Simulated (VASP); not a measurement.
# BP (F-43m) in VASP: single point with r2SCAN

Aim: the single point of BP with r2SCAN.

All numbers are computed with VASP 6.6.1; they aren't measurements. Logs are shortened: lines on timing, memory, paths and dates and some standing lists are left out, and cuts for length are marked.

**1. The cell of the first run**

The structure is cubic, space group F-43m (No. 216). Conventional cell: a = 4.548 Å, b = 4.548 Å, c = 4.548 Å, α = 90.00°, β = 90.00°, γ = 90.00°. B (site symmetry -43m) has 4 P at 1.97 Å within 2.6 Å. P (site symmetry -43m) has 4 B at 1.97 Å within 2.6 Å.

**2. Single point, r2SCAN**

Contents of POSCAR:

```
BP
1.0
    3.2160328007      0.0000000000      0.0000000000
    0.0000000000      4.5481571438      0.0000000000
    0.0000000000      0.0000000000      3.2160328007
B P
2 2
Direct
    0.0000000000      0.0000000000      0.0000060500
    0.5000000000      0.5000000000      0.5000060500
    0.5000000000      0.2500000000      0.0000060500
    0.0000000000      0.7500000000      0.5000060500
```

Contents of INCAR.step1:

```
SYSTEM = BP
ALGO = Normal
EDIFF = 1E-5
ENCUT = 550
GGA = PE
GGA_COMPAT = .FALSE.
ISMEAR = 0
LASPH = .TRUE.
LCHARG = .FALSE.
LREAL = .FALSE.
LWAVE = .TRUE.
NBANDS = 16
NELM = 120
PREC = Accurate
SIGMA = 0.02
```

Contents of INCAR.step2:

```
SYSTEM = BP
ALGO = Normal
EDIFF = 1E-6
ENCUT = 550
GGA_COMPAT = .FALSE.
ISIF = 2
ISMEAR = 0
ISTART = 1
LASPH = .TRUE.
LCHARG = .TRUE.
LELF = .TRUE.
LMIXTAU = .TRUE.
LREAL = .FALSE.
LVHAR = .TRUE.
LWAVE = .FALSE.
METAGGA = R2SCAN
NBANDS = 16
NELM = 120
PREC = Accurate
SIGMA = 0.02
```

Contents of KPOINTS:

```
k-points
0
G
  8 6 8
  0 0 0
```

Potentials or basis: VASP PAW PBE potentials, release 64 (B, P).

Run with:

```
> cat potpaw_PBE.64/B/POTCAR potpaw_PBE.64/P/POTCAR > POTCAR
> cp INCAR.step1 INCAR
> mpirun -np 1 vasp_std > vasp.out
> cp INCAR.step2 INCAR
> mpirun -np 1 vasp_std > vasp.out
```

OUTCAR:

```text
SYSTEM = BP
   EDIFF = 1E-6
   ENCUT = 550
   ISIF = 2
   ISMEAR = 0
   ISTART = 1
   LASPH = .TRUE.
   LREAL = .FALSE.
   METAGGA = R2SCAN
   NELM = 120
   PREC = Accurate

 ion  position               nearest neighbor table
   1  0.000  0.000  0.000-   3 1.97   4 1.97   4 1.97   3 1.97
   2  0.500  0.500  0.500-   3 1.97   4 1.97   3 1.97   4 1.97
   3  0.500  0.250  0.000-   1 1.97   2 1.97   2 1.97   1 1.97
   4  0.000  0.750  0.500-   1 1.97   2 1.97   1 1.97   2 1.97

  LATTYP: Found a simple tetragonal cell.
 ALAT       =     3.2160328007
 C/A-ratio  =     1.4142135437

  Lattice vectors:

 A1 = (  -3.2160328007,   0.0000000000,   0.0000000000)
 A2 = (   0.0000000000,   0.0000000000,   3.2160328007)
 A3 = (   0.0000000000,   4.5481571438,   0.0000000000)

Analysis of symmetry for initial positions (statically):
=====================================================================
 Subroutine PRICEL returns following result:

  LATTYP: Found a face centered cubic cell.
 ALAT       =     4.5481571738

  Lattice vectors:

 A1 = (  -1.6080164003,   2.2740785719,   1.6080164003)
 A2 = (   0.0000000000,   0.0000000000,   3.2160328007)
 A3 = (   1.6080164003,   2.2740785719,   1.6080164003)

   2 primitive cells build up your supercell.

 Routine SETGRP: Setting up the symmetry group for a
 simple tetragonal supercell.

 Subroutine GETGRP returns: Found  8 space group operations
 (whereof  4 operations were pure point group operations)
 out of a pool of 16 trial point group operations.

The static configuration has the point symmetry     .
 The point group associated with its full space group is D_2d.

Analysis of symmetry for dynamics (positions and initial velocities):
=====================================================================
 Subroutine PRICEL returns following result:

  LATTYP: Found a face centered cubic cell.
 ALAT       =     4.5481571738

  Lattice vectors:

 A1 = (  -1.6080164003,   2.2740785719,   1.6080164003)
 A2 = (   0.0000000000,   0.0000000000,   3.2160328007)
 A3 = (   1.6080164003,   2.2740785719,   1.6080164003)

   2 primitive cells build up your supercell.

 Routine SETGRP: Setting up the symmetry group for a
 simple tetragonal supercell.

 Subroutine GETGRP returns: Found  8 space group operations
 (whereof  4 operations were pure point group operations)
 out of a pool of 16 trial point group operations.

The dynamic configuration has the point symmetry D_2d.
 The point group associated with its full space group is D_2d.
[... 100 lines left out ...]
   LREAL  =      F    real-space projection
   EDIFFG = 0.1E-04   stopping-criterion for IOM
   NSW    =      0    number of steps for IOM
   IBRION =     -1    ionic relax: 0-MD 1-quasi-New 2-CG
   NFREE  =      0    steps in history (QN), initial steepest desc. (CG)
   ISIF   =      2    stress and relaxation
   ISYM   =      2    0-nonsym 1-usesym 2-fastsym
   POTIM  = 0.5000    time-step for ionic-motion
   TEBEG  =    0.0;   TEEND  =   0.0 temperature during run
   PSTRESS=    0.0 pullay stress
   NELECT =      16.0000    total number of electrons
   NUPDOWN=      -1.0000    fix difference up-down
   EMIN   =  10.00;   EMAX   =-10.00  energy-range for DOS
   EFERMI =   0.00;   METHOD = LEGACY
   ISMEAR =     0;   SIGMA  =   0.02  broadening in eV -4-tet -1-fermi 0-gaus
   EFERMI_NEDOS =   21; number of points for ismear=-14 and -15
   IALGO  =     38    algorithm
   IMIX   =      4    mixing-type and parameters
     AMIX     =   0.40;   BMIX     =  1.00
     AMIX_MAG =   1.60;   BMIX_MAG =  1.00
  volume/ion in A,a.u.               =      11.76        79.36
  Fermi-wavevector in a.u.,A,eV,Ry     =   1.142763  2.159508 17.767935  1.305906
  Thomas-Fermi vector in A             =   2.279460
   LORBIT       =      0    0 simple, 1 ext, 2 COOP (PROOUT), +10 PAW based schemes
   METAGGA = R2SCAN    functional components
   LHFCALC =     F    Hartree Fock is set to
   AEXX    =    0.0000 exact exchange contribution
   IVDW    =     0    specifies the selected vdW correction
   LEPSILON=     F    determine dielectric tensor
   LRPA    =     F    only Hartree local field effects (RPA)
 non-spin polarized calculation
 Gauss-broadening in eV      SIGMA  =   0.02
  energy-cutoff  :      550.00
  volume of cell :       47.04
 maximum number of plane-waves:      1400
 NGX is ok and might be reduce to    28

 number of electron      16.0000000 magnetization

 Free energy of the ion-electron system (eV)
  ---------------------------------------------------
  ext. energy  EPLUGINS =         0.00000000
  ---------------------------------------------------
  free energy    TOTEN  =       -34.62150781 eV

  energy without entropy =      -34.62150781  energy(sigma->0) =      -34.62150781

 E-fermi :   7.4351     XC(G=0): -11.4704

 val. band max:        7.3090426755   @ k =   0.0000   0.0000   0.0000
 cond. band min:       8.7614181469   @ k =   0.0000   0.1667   0.0000
 fundamental gap:      1.4523754715
 Fermi energy:         7.4351206303

 k-point     1 :       0.0000    0.0000    0.0000
  band No.  band energies     occupation
      1      -8.8881      2.00000
      2      -3.7649      2.00000
      3      -1.7818      2.00000
      4       2.9898      2.00000
      5       2.9898      2.00000
      6       7.3089      2.00000
[... 433 lines left out ...]
      3       0.4745      2.00000
      4       0.4745      2.00000
      5       1.9898      2.00000
      6       1.9898      2.00000
[... 8 lines left out ...]
     15      16.8518      0.00000
     16      16.8518      0.00000

 [... further k-points ...]

------------------------ aborting loop because EDIFF is reached ----------------------------------------

  FORCE on cell =-STRESS in cart. coord.  units (eV):
  Direction    XX          YY          ZZ          XY          YZ          ZX
  --------------------------------------------------------------------------------------
  -------------------------------------------------------------------------------------
  Total       -0.5187240     -0.5319613     -0.5187240      0.0000000      0.0000000      0.0000000
  in kB      -17.6673123    -18.1181661    -17.6673123      0.0000000      0.0000000      0.0000000
  external PRESSURE =     -17.8175969 kB  Pullay stress =       0.0000000 kB

 VOLUME and BASIS-vectors are now :
 -----------------------------------------------------------------------------
  energy-cutoff  :      550.00
  volume of cell :       47.04
      direct lattice vectors                 reciprocal lattice vectors
     3.216032801  0.000000000  0.000000000     0.310942102  0.000000000  0.000000000
     0.000000000  4.548157144  0.000000000     0.000000000  0.219869272  0.000000000
     0.000000000  0.000000000  3.216032801     0.000000000  0.000000000  0.310942102

 POSITION                                       TOTAL-FORCE (eV/Angst)
 -----------------------------------------------------------------------------------
      0.00000      0.00000      0.00002         0.000000     -0.000000      0.000000
      1.60802      2.27408      1.60804        -0.000000     -0.000000      0.000000
      1.60802      1.13704      0.00002        -0.000000      0.000000     -0.000000
      0.00000      3.41112      1.60804         0.000000      0.000000     -0.000000
 -----------------------------------------------------------------------------------
    total drift:                                0.000000     -0.000000     -0.006911

  FREE ENERGIE OF THE ION-ELECTRON SYSTEM (eV)
  ---------------------------------------------------
  free  energy   TOTEN  =       -34.6215078123 eV

  energy  without entropy=      -34.6215078123  energy(sigma->0) =      -34.62150781
```

OUTCAR.step1:

```text
SYSTEM = BP
   EDIFF = 1E-5
   ENCUT = 550
   GGA = PE
   ISMEAR = 0
   LASPH = .TRUE.
   LREAL = .FALSE.
   NELM = 120
[... 702 lines left out ...]
      1.60802      2.27408      1.60804         0.000000      0.000000      0.000000
      1.60802      1.13704      0.00002        -0.000000      0.000000      0.000000
      0.00000      3.41112      1.60804        -0.000000      0.000000      0.000000
 -----------------------------------------------------------------------------------
    total drift:                               -0.000000     -0.000000     -0.007073

  FREE ENERGIE OF THE ION-ELECTRON SYSTEM (eV)
  ---------------------------------------------------
  free  energy   TOTEN  =       -25.8621486090 eV

  energy  without entropy=      -25.8621486090  energy(sigma->0) =      -25.86214861
```

Run time: 5.2 min. Hardware: 1 thread of Intel Xeon 8481C, shared host; peak memory 0.19 GiB.

What came out:

- Free energy: -34.6215 eV
- Pressure: -1.8 GPa
- Band gap on the k mesh: 1.45 eV

Caveat: the PAW data sets were made with another functional, which shifts forces and pressure a little.
